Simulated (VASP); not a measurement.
Set up this calculation in VASP 6.6.1, as the native input.

- Task: single point
- Functional: PBE
- Potentials or basis: VASP PAW PBE potentials, release 64 (S)
- Cutoff: 400 eV
- k mesh: 5 × 5 × 5, shifted
- Occupations: fermi-dirac, width 0.1 eV
- Spin: no spin polarisation
- Dipole correction: no
- k mesh for the DOS: 8 × 8 × 8
- Occupations for the DOS: tetrahedron
- Further INCAR settings: ALGO = Normal; EDIFF = 1e-06; NBANDS = 16

Crystal: S.

```
CELL_PARAMETERS angstrom
0.00188 3.26796 3.27850
3.25449 0.00767 3.27271
3.25714 3.26483 0.00501
ATOMIC_POSITIONS crystal
S 0.50416 0.49987 0.45062
S 0.26338 0.26999 0.22222
S 0.76510 0.70745 0.75847
```

One way to write it, as run:

POSCAR

```
S
1.0
    0.0018770000      3.2679640000      3.2785020000
    3.2544860000      0.0076680000      3.2727110000
    3.2571400000      3.2648270000      0.0050140000
S
3
Direct
    0.5041570000      0.4998740000      0.4506230000
    0.2633760000      0.2699860000      0.2222230000
    0.7650980000      0.7074500000      0.7584680000
```

INCAR.step1

```
PREC = Accurate
ENCUT = 400
EDIFF = 1E-6
ISMEAR = -1
SIGMA = 0.1
LREAL = False
LASPH = True
NELM = 120
ALGO = Normal
ISIF = 2
LWAVE = False
LCHARG = True
GGA = PE
NBANDS = 16
GGA_COMPAT = False
NEDOS = 2001
LORBIT = 11
```

KPOINTS.step1

```
Automatic mesh
0
Gamma
  5 5 5
  0.5 0.5 0.5
```

INCAR.step2

```
PREC = Accurate
ENCUT = 400
EDIFF = 1E-6
ISMEAR = -5
SIGMA = 0.1
LREAL = False
LASPH = True
NELM = 120
ALGO = Normal
ISIF = 2
LWAVE = False
LCHARG = False
GGA = PE
LORBIT = 11
NBANDS = 16
NEDOS = 2001
ICHARG = 11
GGA_COMPAT = False
```

KPOINTS.step2

```
regular mesh
0
Gamma
  8 8 8
```

Potentials or basis: VASP PAW PBE potentials, release 64 (S).

Launch:

```sh
$ cat potpaw_PBE.64/S/POTCAR > POTCAR
$ cp INCAR.step1 INCAR
$ cp KPOINTS.step1 KPOINTS
$ mpirun -np 1 vasp_std > vasp.out
$ cp INCAR.step2 INCAR
$ cp KPOINTS.step2 KPOINTS
$ mpirun -np 1 vasp_std > vasp.out
```

It gave:

* Valence electrons inside the program's atomic spheres: S 3.36, 3.49 (each value once)

It took 2.8 min on 1 thread of Intel(R) Xeon(R) Processor (Emerald Rapids) (shared host), peak memory 0.26 GiB.
